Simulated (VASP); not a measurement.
Write the native input for VASP 6.6.1 that does the following.

```yaml
Task: single point
Functional: LDA
Potentials_or_basis: VASP PAW LDA potentials, release 64 (Zr_sv, O)
Cutoff: 600 eV
k_mesh: 8 × 8 × 8
Occupations: gaussian, width 0.02 eV
Spin: no spin polarisation
Dipole_correction: no
Further_INCAR_settings: ALGO = Normal; EDIFF = 1e-06; NBANDS = 19
```

The structure of ZrO2 lies in POSCAR:

```
ZrO2
1.0
    0.0000000000      2.5132362047      2.5132362047
    2.5132362047      0.0000000000      2.5132362047
    2.5132362047      2.5132362047      0.0000000000
Zr O
1 2
Direct
    0.0000000000      0.0000000000      0.0000000000
    0.2500000000      0.2500000000      0.2500000000
    0.7500000000      0.7500000000      0.7500000000
```

One way to write it, as run:

INCAR

```
SYSTEM = ZrO2
PREC = Accurate ; ENCUT = 600
EDIFF = 1E-6 ; ISMEAR = 0
SIGMA = 0.02 ; LREAL = .FALSE.
LASPH = .TRUE. ; NELM = 120
ALGO = Normal ; ISIF = 2
LWAVE = .FALSE. ; LCHARG = .FALSE.
NBANDS = 19 ; GGA_COMPAT = .FALSE.
```

KPOINTS

```
Automatic mesh
0
G
  8 8 8
  0 0 0
```

Potentials or basis: VASP PAW LDA potentials, release 64 (Zr_sv, O).

Launch:

```sh
$ cat potpaw_LDA.64/Zr_sv/POTCAR potpaw_LDA.64/O/POTCAR > POTCAR
$ mpirun -np 1 vasp_std > vasp.out
```

It gave:

| Quantity | Value |
| --- | --- |
| Pressure | 0.6 GPa |
| Band gap on the k mesh | 3.33 eV (least direct gap 3.79 eV) |

Run time: 38 s on 1 thread of Intel Xeon 8259CL, with other jobs on the host, peak memory 0.15 GiB.
